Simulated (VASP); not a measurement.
A run of VASP 6.6.1 is set up as follows.

The input POSCAR:

```
HfH
1.0
    3.1956647263     -0.0026873307     -0.0223624896
   -1.6001596597      2.7661831696      0.0223624896
    0.0216312880     -0.0124888299      5.5602323264
Hf H
2 2
Direct
    0.2872329367      0.7127670633      0.2968863491
    0.6186399426      0.3813600574      0.7597492642
    0.2854929373      0.7145070627      0.9239809251
    0.6203799420      0.3796200580      0.1326546882
```

INCAR.step1

```
SYSTEM = HfH
PREC     = Accurate       ! precision mode
ENCUT    = 520            ! plane-wave cutoff, eV
ISMEAR   = 0              ! smearing method
SIGMA    = 0.1            ! smearing width, eV
LREAL    = .FALSE.        ! projectors in reciprocal space
LASPH    = .TRUE.         ! aspherical terms in the spheres
NELM     = 100            ! most SCF steps
NBANDS   = 19             ! bands
GGA      = PE             ! functional
ALGO     = Normal         ! electronic algorithm
EDIFF    = 1E-4           ! SCF threshold, eV
LWAVE    = .TRUE.         ! write WAVECAR
LCHARG   = .FALSE.        ! write CHGCAR
```

File INCAR.step2:

```
SYSTEM = HfH
PREC     = Accurate       ! precision mode
ENCUT    = 520            ! plane-wave cutoff, eV
EDIFF    = 1E-7           ! SCF threshold, eV
ISMEAR   = 0              ! smearing method
SIGMA    = 0.1            ! smearing width, eV
LREAL    = .FALSE.        ! projectors in reciprocal space
LASPH    = .TRUE.         ! aspherical terms in the spheres
NELM     = 100            ! most SCF steps
ALGO     = Normal         ! electronic algorithm
ISIF     = 2              ! what is computed and relaxed
LWAVE    = .FALSE.        ! write WAVECAR
LCHARG   = .FALSE.        ! write CHGCAR
METAGGA  = R2SCAN         ! meta-GGA
LMIXTAU  = .TRUE.       
NBANDS   = 19             ! bands
ISTART   = 1
```

File KPOINTS:

```
Automatic mesh
0
G
  12 12 6
  0 0 0
```

Potentials or basis: VASP PAW PBE potentials, release 64 (Hf_pv, H).

The run is started by

```bash
$ cat potpaw_PBE.64/Hf_pv/POTCAR potpaw_PBE.64/H/POTCAR > POTCAR
$ cp INCAR.step1 INCAR
$ mpirun -np 1 vasp_std > vasp.out
$ cp INCAR.step2 INCAR
$ mpirun -np 1 vasp_std > vasp.out
```

Problem. Predict the largest force.

Solution. 0.013 eV/Å.

Problem. Predict the pressure.

Solution. -0.8 GPa.

Problem. What does it give for the band gap on the k mesh?

Solution. Zero (bands 11 and 12 overlap by 2.47 eV).

Stress tensor (GPa, compression positive):
```
-0.80  0.05  0.06
 0.05 -0.74 -0.03
 0.06 -0.03 -0.96
```

Caveat: the PAW data sets were made with another functional, which shifts forces and pressure a little; spin-orbit coupling is left out, which moves the levels of the heavy elements.

Cost: the r2SCAN single point behind this (4 atoms in its input) took 11 min of wall time on one MPI rank of Intel Xeon Platinum 8375C (Ice Lake). The host was shared with other jobs, which can slow a run.
